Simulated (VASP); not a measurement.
# BeGaH3 (Pm-3m) in VASP: a series of runs

Runs on BeGaH3. Level: PBE. Tasks: single point.

Program: VASP 6.6.1. These are calculated values, not measurements. Logs are shortened: lines on timing, memory, paths and dates and some standing lists are left out, and cuts for length are marked.

## Step 1: The cell of the first run

The structure is cubic, space group Pm-3m (No. 221). Conventional cell: a = 3.459 Å, b = 3.459 Å, c = 3.459 Å, α = 90.00°, β = 90.00°, γ = 90.00°. Within 2.3 Å of Be (site symmetry m-3m) lie 6 H at 1.73 Å. Ga (site symmetry m-3m) has 12 H at 2.45 Å and 8 Be at 3.00 Å within 3.2 Å. H (site symmetry 4/mmm) has 2 Be at 1.73 Å within 2.3 Å.

The cell was generated, and may not be a known phase.

## Step 2: Single point, PBE

Contents of INCAR:

```
SYSTEM = BeGaH3
PREC = Accurate
ENCUT = 600
EDIFF = 1E-6
ISMEAR = 0
SIGMA = 0.1
LREAL = .False.
LASPH = .True.
NELM = 120
ALGO = Normal
ISIF = 2
LWAVE = .False.
LCHARG = .False.
GGA = PE
NBANDS = 17
GGA_COMPAT = .False.
```

Contents of KPOINTS:

```
Automatic mesh
0
Gamma
  12 12 12
  0 0 0
```

Contents of POSCAR:

```
BeGaH3
1.0
    3.4586303295      0.0000000000      0.0000000000
    0.0000000000      3.4586303295      0.0000000000
    0.0000000000      0.0000000000      3.4586303295
Be Ga H
1 1 3
Direct
    0.0000000000      0.0000000000      0.0000000000
    0.5000000000      0.5000000000      0.5000000000
    0.0000000000      0.0000000000      0.5000000000
    0.5000000000      0.0000000000      0.0000000000
    0.0000000000      0.5000000000      0.0000000000
```

Potentials or basis: VASP PAW PBE potentials, release 64 (Be, Ga_d, H).

Launch:

```bash
> cat potpaw_PBE.64/Be/POTCAR potpaw_PBE.64/Ga_d/POTCAR potpaw_PBE.64/H/POTCAR > POTCAR
> mpirun -np 1 vasp_std > vasp.out
```

OUTCAR:

```text
SYSTEM = BeGaH3
   PREC = Accurate
   ENCUT = 600
   EDIFF = 1E-6
   ISMEAR = 0
   LREAL = .False.
   LASPH = .True.
   NELM = 120
   ISIF = 2
   GGA = PE

 ion  position               nearest neighbor table
   1  0.000  0.000  0.000-
   2  0.500  0.500  0.500-
   3  0.000  0.000  0.500-
   4  0.500  0.000  0.000-
   5  0.000  0.500  0.000-

  LATTYP: Found a simple cubic cell.
 ALAT       =     3.4586303295

  Lattice vectors:

 A1 = (   3.4586303295,   0.0000000000,   0.0000000000)
 A2 = (   0.0000000000,   3.4586303295,   0.0000000000)
 A3 = (   0.0000000000,   0.0000000000,   3.4586303295)

Analysis of symmetry for initial positions (statically):
=====================================================================
 Subroutine PRICEL returns:
 Original cell was already a primitive cell.

 Routine SETGRP: Setting up the symmetry group for a
 simple cubic supercell.

 Subroutine GETGRP returns: Found 48 space group operations
 (whereof 48 operations were pure point group operations)
 out of a pool of 48 trial point group operations.

The static configuration has the point symmetry O_h .

Analysis of symmetry for dynamics (positions and initial velocities):
=====================================================================
 Subroutine PRICEL returns:
 Original cell was already a primitive cell.

 Routine SETGRP: Setting up the symmetry group for a
 simple cubic supercell.

 Subroutine GETGRP returns: Found 48 space group operations
 (whereof 48 operations were pure point group operations)
 out of a pool of 48 trial point group operations.

The dynamic configuration has the point symmetry O_h .

 Subroutine INISYM returns: Found 48 space group operations
 (whereof 48 operations are pure point group operations),
 and found     1 'primitive' translations

----------------------------------------------------------------------------------------

                                     Primitive cell

  volume of cell :      41.3726

  direct lattice vectors                    reciprocal lattice vectors
     3.458630330  0.000000000  0.000000000     0.289131796  0.000000000  0.000000000
     0.000000000  3.458630330  0.000000000     0.000000000  0.289131796  0.000000000
     0.000000000  0.000000000  3.458630330     0.000000000  0.000000000  0.289131796

  length of vectors
     3.458630330  3.458630330  3.458630330     0.289131796  0.289131796  0.289131796

  position of ions in fractional coordinates (direct lattice)
     0.000000000  0.000000000  0.000000000
     0.500000000  0.500000000  0.500000000
     0.000000000  0.000000000  0.500000000
     0.500000000  0.000000000  0.000000000
     0.000000000  0.500000000  0.000000000

  ion indices of the primitive-cell ions
   primitive index   ion index
                 1           1
                 2           2
                 3           3
                 4           4
                 5           5

----------------------------------------------------------------------------------------

 KPOINTS: Automatic mesh

Automatic generation of k-mesh.
 Grid dimensions read from file:
 generate k-points for:   12   12   12

 Generating k-lattice:

  Cartesian coordinates                     Fractional coordinates (reciprocal lattice)
     0.024094316  0.000000000  0.000000000     0.083333333  0.000000000  0.000000000
     0.000000000  0.024094316  0.000000000     0.000000000  0.083333333  0.000000000
     0.000000000  0.000000000  0.024094316     0.000000000  0.000000000  0.083333333

  Length of vectors
     0.024094316  0.024094316  0.024094316

  Shift w.r.t. Gamma in fractional coordinates (k-lattice)
     0.000000000  0.000000000  0.000000000

 Subroutine IBZKPT returns following result:
 ===========================================

 Found     84 irreducible k-points:

 Following reciprocal coordinates:
            Coordinates               Weight
  0.000000  0.000000  0.000000      1.000000
  0.083333  0.000000  0.000000      6.000000
  0.166667  0.000000  0.000000      6.000000
  0.250000  0.000000  0.000000      6.000000
  0.333333  0.000000  0.000000      6.000000
  0.416667  0.000000  0.000000      6.000000
[... 16 lines left out ...]
  0.333333  0.333333  0.000000     12.000000
  0.416667  0.333333  0.000000     24.000000
 [... further k-points ...]
   k-points           NKPTS =     84   k-points in BZ     NKDIM =     84   number of bands    NBANDS=     17
   number of dos      NEDOS =    301   number of ions     NIONS =      5
   total plane-waves  NPLWV =  21952
   dimension x,y,z NGX =    28 NGY =   28 NGZ =   28
   dimension x,y,z NGXF=    56 NGYF=   56 NGZF=   56
   ions per type =               1   1   3
   NGX,Y,Z   is equivalent  to a cutoff of  13.46, 13.46, 13.46 a.u.
   NGXF,Y,Z  is equivalent  to a cutoff of  26.92, 26.92, 26.92 a.u.
 SYSTEM =  BeGaH3
   PREC   = accura    normal or accurate (medium, high low for compatibility)
   ISTART =      0    job   : 0-new  1-cont  2-samecut
   ICHARG =      2    charge: 1-file 2-atom 10-const
   ISPIN  =      1    spin polarized calculation?
   LNONCOLLINEAR =      F non collinear calculations
   LSORBIT =      F    spin-orbit coupling
   LASPH  =      T    aspherical Exc in radial PAW
   ENCUT  =  600.0 eV  44.10 Ry    6.64 a.u.   6.91  6.91  6.91*2*pi/ulx,y,z
   NELM   =    120;   NELMIN=  2; NELMDL= -5     # of ELM steps
   EDIFF  = 0.1E-05   stopping-criterion for ELM
   LREAL  =      F    real-space projection
   EDIFFG = 0.1E-04   stopping-criterion for IOM
   NSW    =      0    number of steps for IOM
   IBRION =     -1    ionic relax: 0-MD 1-quasi-New 2-CG
   NFREE  =      0    steps in history (QN), initial steepest desc. (CG)
   ISIF   =      2    stress and relaxation
   ISYM   =      2    0-nonsym 1-usesym 2-fastsym
   POTIM  = 0.5000    time-step for ionic-motion
   TEBEG  =    0.0;   TEEND  =   0.0 temperature during run
   PSTRESS=    0.0 pullay stress
   NELECT =      18.0000    total number of electrons
   NUPDOWN=      -1.0000    fix difference up-down
   EMIN   =  10.00;   EMAX   =-10.00  energy-range for DOS
   EFERMI =   0.00;   METHOD = LEGACY
   ISMEAR =     0;   SIGMA  =   0.10  broadening in eV -4-tet -1-fermi 0-gaus
   EFERMI_NEDOS =   21; number of points for ismear=-14 and -15
   IALGO  =     38    algorithm
   IMIX   =      4    mixing-type and parameters
     AMIX     =   0.40;   BMIX     =  1.00
     AMIX_MAG =   1.60;   BMIX_MAG =  1.00
  volume/ion in A,a.u.               =       8.27        55.84
  Fermi-wavevector in a.u.,A,eV,Ry     =   1.240495  2.344195 20.937008  1.538827
  Thomas-Fermi vector in A             =   2.374933
   LORBIT       =      0    0 simple, 1 ext, 2 COOP (PROOUT), +10 PAW based schemes
   GGA     = PE    functional components
   LHFCALC =     F    Hartree Fock is set to
   AEXX    =    0.0000 exact exchange contribution
   IVDW    =     0    specifies the selected vdW correction
   LEPSILON=     F    determine dielectric tensor
   LRPA    =     F    only Hartree local field effects (RPA)
 non-spin polarized calculation
 Gauss-broadening in eV      SIGMA  =   0.10
  energy-cutoff  :      600.00
  volume of cell :       41.37
 maximum number of plane-waves:      1409
 NGX is ok and might be reduce to    28
   NGX = 13   NGY = 13   NGZ = 13

 number of electron      17.9999983 magnetization

 Free energy of the ion-electron system (eV)
  ---------------------------------------------------
  ext. energy  EPLUGINS =         0.00000000
  ---------------------------------------------------
  free energy    TOTEN  =       -14.85499951 eV

  energy without entropy =      -14.85267510  energy(sigma->0) =      -14.85383730

 E-fermi :   4.1012     XC(G=0): -10.2034

 val. band max:        4.0887283416   @ k =   0.5000   0.0833   0.0000
 cond. band min:       4.1476718408   @ k =   0.1667   0.0000   0.0000
 fundamental gap:      0.0589434992
 Fermi energy:         4.1011879160

 k-point     1 :       0.0000    0.0000    0.0000
  band No.  band energies     occupation
      1     -10.6726      2.00000
      2     -10.6726      2.00000
      3     -10.5836      2.00000
      4     -10.5836      2.00000
      5     -10.5836      2.00000
      6      -7.3837      2.00000
[... 9 lines left out ...]
     16      17.0186      0.00000
     17      17.0186      0.00000

 k-point     2 :       0.0833    0.0000    0.0000
  band No.  band energies     occupation
      1     -10.6717      2.00000
      2     -10.6681      2.00000
      3     -10.5856      2.00000
      4     -10.5856      2.00000
      5     -10.5835      2.00000
      6      -7.3032      2.00000
[... 9 lines left out ...]
     16      16.2785      0.00000
     17      17.4689      0.00000

 k-point     3 :       0.1667    0.0000    0.0000
  band No.  band energies     occupation
      1     -10.6692      2.00000
      2     -10.6559      2.00000
      3     -10.5909      2.00000
      4     -10.5909      2.00000
      5     -10.5830      2.00000
      6      -7.0615      2.00000
[... 9 lines left out ...]
     16      15.0404      0.00000
     17      18.3289      0.00000

 k-point     4 :       0.2500    0.0000    0.0000
  band No.  band energies     occupation
      1     -10.6658      2.00000
      2     -10.6396      2.00000
      3     -10.5981      2.00000
      4     -10.5981      2.00000
      5     -10.5824      2.00000
      6      -6.6579      2.00000
[... 9 lines left out ...]
     16      13.9094      0.00000
     17      18.4548      0.00000
[... 343 lines left out ...]
      1     -10.6463      2.00000
      2     -10.6390      2.00000
      3     -10.6098      2.00000
      4     -10.5942      2.00000
      5     -10.5830      2.00000
      6      -3.8154      2.00000
[... 9 lines left out ...]
     16      15.4609      0.00000
     17      16.1386      0.00000

 k-point    23 :       0.3333    0.3333    0.0000
  band No.  band energies     occupation
      1     -10.6495      2.00000
      2     -10.6365      2.00000
      3     -10.6024      2.00000
      4     -10.6012      2.00000
      5     -10.5838      2.00000
      6      -4.8242      2.00000
[... 9 lines left out ...]
     16      14.7636      0.00000
     17      15.6460      0.00000

 k-point    24 :       0.4167    0.3333    0.0000
  band No.  band energies     occupation
      1     -10.6591      2.00000
      2     -10.6336      2.00000
      3     -10.6067      2.00000
      4     -10.6010      2.00000
      5     -10.5718      2.00000
      6      -4.1231      2.00000
[... 9 lines left out ...]
     16      15.2928      0.00000
     17      15.7964      0.00000

 [... further k-points ...]

------------------------ aborting loop because EDIFF is reached ----------------------------------------

  FORCE on cell =-STRESS in cart. coord.  units (eV):
  Direction    XX          YY          ZZ          XY          YZ          ZX
  --------------------------------------------------------------------------------------
  -------------------------------------------------------------------------------------
  Total       -0.0062629     -0.0062629     -0.0062629      0.0000000     -0.0000000      0.0000000
  in kB       -0.2425335     -0.2425335     -0.2425335      0.0000000     -0.0000000      0.0000000
  external PRESSURE =      -0.2425335 kB  Pullay stress =       0.0000000 kB

 VOLUME and BASIS-vectors are now :
 -----------------------------------------------------------------------------
  energy-cutoff  :      600.00
  volume of cell :       41.37
      direct lattice vectors                 reciprocal lattice vectors
     3.458630330  0.000000000  0.000000000     0.289131796  0.000000000  0.000000000
     0.000000000  3.458630330  0.000000000     0.000000000  0.289131796  0.000000000
     0.000000000  0.000000000  3.458630330     0.000000000  0.000000000  0.289131796

 POSITION                                       TOTAL-FORCE (eV/Angst)
 -----------------------------------------------------------------------------------
      0.00000      0.00000      0.00000         0.000000      0.000000      0.000000
      1.72932      1.72932      1.72932         0.000000      0.000000      0.000000
      0.00000      0.00000      1.72932         0.000000      0.000000      0.000000
      1.72932      0.00000      0.00000         0.000000      0.000000      0.000000
      0.00000      1.72932      0.00000         0.000000      0.000000      0.000000
 -----------------------------------------------------------------------------------
    total drift:                                0.000000      0.000000      0.000000

  FREE ENERGIE OF THE ION-ELECTRON SYSTEM (eV)
  ---------------------------------------------------
  free  energy   TOTEN  =       -14.8549995057 eV

  energy  without entropy=      -14.8526750980  energy(sigma->0) =      -14.85383730
```

Wall time 51 s (1 thread of Intel Xeon (Emerald Rapids), shared host); peak memory 0.2 GiB.

Results:

```yaml
Free_energy: -14.8550 eV
Pressure: 0.0 GPa
Band_gap_on_the_k_mesh: zero (bands 9 and 10 overlap by 0.82 eV)
```

Levels at points of the mesh, in eV from the Fermi level:
```
           k point  band 7  band 8  band 9  band 10  band 11  band 12
(0.00, 0.00, 0.00)   -1.38   -1.38    0.40     0.85     0.85     0.85
(0.50, 0.00, 0.00)   -8.58   -0.86    0.34     3.31     3.31     4.56
(0.50, 0.50, 0.00)   -6.37   -5.50   -4.76     4.38     4.81     4.81
(0.50, 0.50, 0.50)   -4.82   -4.82   -2.60    -0.42    -0.42    -0.42
```

## Step 3: Single point, PBE

This run uses another cell than the first one, of 7.96 Å³/atom.

Contents of INCAR:

```
SYSTEM = BeGaH3
ALGO     = Normal         ! electronic algorithm
EDIFF    = 1E-6           ! SCF threshold, eV
ENCUT    = 600            ! plane-wave cutoff, eV
GGA      = PE             ! functional
GGA_COMPAT= .False.      
ISIF     = 2              ! what is computed and relaxed
ISMEAR   = 0              ! smearing method
LASPH    = .True.         ! aspherical terms in the spheres
LCHARG   = .False.        ! write CHGCAR
LREAL    = .False.        ! projectors in reciprocal space
LWAVE    = .False.        ! write WAVECAR
NBANDS   = 17             ! bands
NELM     = 120            ! most SCF steps
PREC     = Accurate       ! precision mode
SIGMA    = 0.1            ! smearing width, eV
```

Contents of KPOINTS:

```
k-points
0
Gamma
  6 6 6
  0 0 0
```

Edit POSCAR of step 2 so:

```diff
@@ -2,5 +2,5 @@
 1.0
-    3.4586303295      0.0000000000      0.0000000000
-    0.0000000000      3.4586303295      0.0000000000
-    0.0000000000      0.0000000000      3.4586303295
+    3.4136852700      0.0000000000      0.0000000000
+    0.0000000000      3.4136852700      0.0000000000
+    0.0000000000      0.0000000000      3.4136852700
 Be Ga H
```

Potentials or basis: VASP PAW PBE potentials, release 64 (Be, Ga_d, H).

Launch:

```bash
> cat potpaw_PBE.64/Be/POTCAR potpaw_PBE.64/Ga_d/POTCAR potpaw_PBE.64/H/POTCAR > POTCAR
> mpirun -np 1 vasp_std > vasp.out
```

Run time: 21 s. Hardware: 1 thread of Intel Xeon 8481C, shared host; peak memory 0.16 GiB.

The run converged. Its results:

| Property | Result |
| --- | --- |
| Free energy | -14.8112 eV |
| Pressure | 2.1 GPa |
| Band gap on the k mesh | zero (bands 9 and 10 overlap by 1.13 eV) |

Levels at points of the mesh, in eV from the Fermi level:
```csv
k point,band 5,band 6,band 7,band 8,band 9,band 10,band 11,band 12,band 13,band 14
"(0.00, 0.00, 0.00)",-14.94,-12.05,-1.66,-1.66,0.39,0.57,0.57,0.57,9.35,9.35
"(0.50, 0.00, 0.00)",-14.94,-9.08,-9.06,-1.12,0.25,3.09,3.09,4.43,4.43,5.92
"(0.50, 0.50, 0.00)",-14.90,-6.83,-6.83,-5.87,-5.04,4.20,4.70,4.70,6.07,6.53
"(0.50, 0.50, 0.50)",-14.90,-5.21,-5.21,-5.21,-2.72,-0.75,-0.75,-0.75,-0.31,14.59
```

The gap in the log of VASP goes by the Fermi energy; the results here count the filled bands.